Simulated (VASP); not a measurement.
A run of VASP 6.6.1:

INCAR

```
PREC = Accurate
ENCUT = 500
EDIFF = 1E-6
ISMEAR = 0
SIGMA = 0.1
LREAL = False
LASPH = True
NELM = 120
ALGO = Normal
ISIF = 2
LWAVE = False
LCHARG = False
GGA = CA
NBANDS = 17
GGA_COMPAT = False
```

File KPOINTS:

```
regular mesh
0
Gamma
  9 9 18
```

The input POSCAR:

```
Pd
1.0
    3.9621891203      0.0000000000      0.0000000000
    0.0000000000      3.9621891203      0.0000000000
   -1.9810945601      0.0000000000      1.8481536049
Pd
2
Direct
    0.0000000000      0.0000000000      0.0000000000
    0.5000000000      0.5000000000      0.0000000000
```

Potentials or basis: VASP PAW LDA potentials, release 64 (Pd).

Launch:

```sh
$ cat potpaw_LDA.64/Pd/POTCAR > POTCAR
$ mpirun -np 1 vasp_std > vasp.out
```

Hardware: 1 thread of Intel Xeon 8481C, on a shared host.

**Question.** How long does it take, and how much memory?

**Answer.** Run time: 94 s on 1 thread of Intel Xeon 8481C (shared host), peak memory 0.21 GiB. Counts: scf iterations 11, k points 250.
